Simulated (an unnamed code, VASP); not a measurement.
CdF2: VASP beside the unnamed code

```xyz
12
Lattice="3.8758 0.0000 0.0000 -1.9379 3.3566 0.0000 0.0000 0.0000 26.0761" Properties=species:S:1:pos:R:3 pbc="T T T"
F     0.0000    0.0000    7.4879
F     0.0000    2.2377    9.0799
F     1.9379    1.1189   10.6656
F     0.0000    0.0000   12.2470
F     0.0000    2.2377   13.8291
F     1.9379    1.1189   15.4105
F     0.0000    0.0000   16.9962
F     0.0000    2.2377   18.5882
Cd    1.9379    1.1189    8.2921
Cd    0.0000    2.2377   11.4557
Cd    0.0000    0.0000   14.6204
Cd    1.9379    1.1189   17.7840
```

Alike in both runs: functional PBE; k mesh 9 × 9 × 1; occupations gaussian, width 0.05 eV; no spin polarisation.

The unnamed code relaxed the structure, and its values are those at the end. VASP's run is a single point on that final structure, the one shown.

```csv
,VASP,unnamed code
version,VASP 6.6.1,unnamed code
potentials or method,"VASP PAW PBE potentials, release 64 (F, Cd)","scalar-relativistic, plane waves, PAW"
plane-wave cutoff (eV),520,420
valence electrons in the cell,104,136
```

```csv
,VASP,unnamed code,unnamed code less VASP
gap on the k mesh at the Fermi level (eV),3.05,3.08,+0.029
least direct gap on the mesh (eV),3.34,3.36,+0.022
rms of the force components (eV/Å),0.013,0.005,-0.0084
```

VASP's potentials hold 104 valence electrons a cell and the unnamed code's 136, so a difference there can come from the potentials and not from the codes. The unnamed code's warnings: xc potential rough in thin density.

Run times:

|  | VASP | unnamed code |
| --- | --- | --- |
| wall time | not given | 45 s |
| run on | 1 core | 4 threads |
| processor | Intel Xeon 6975P-C (Granite Rapids) | Intel Xeon at 2.5 GHz (Skylake/Cascade Lake) |
| launch command | `mpirun -np 1 vasp_std > vasp.out` | `dft run input.yaml --threads 4 --pin off --max-ram 8192MiB --backend cpu --events-out ev --progress --plain --runs-dir out` |

Each time is that of a single run on a shared host, so it is rough. The unnamed code's time covers its whole relaxation, of 2 steps. The unnamed code was a development build.
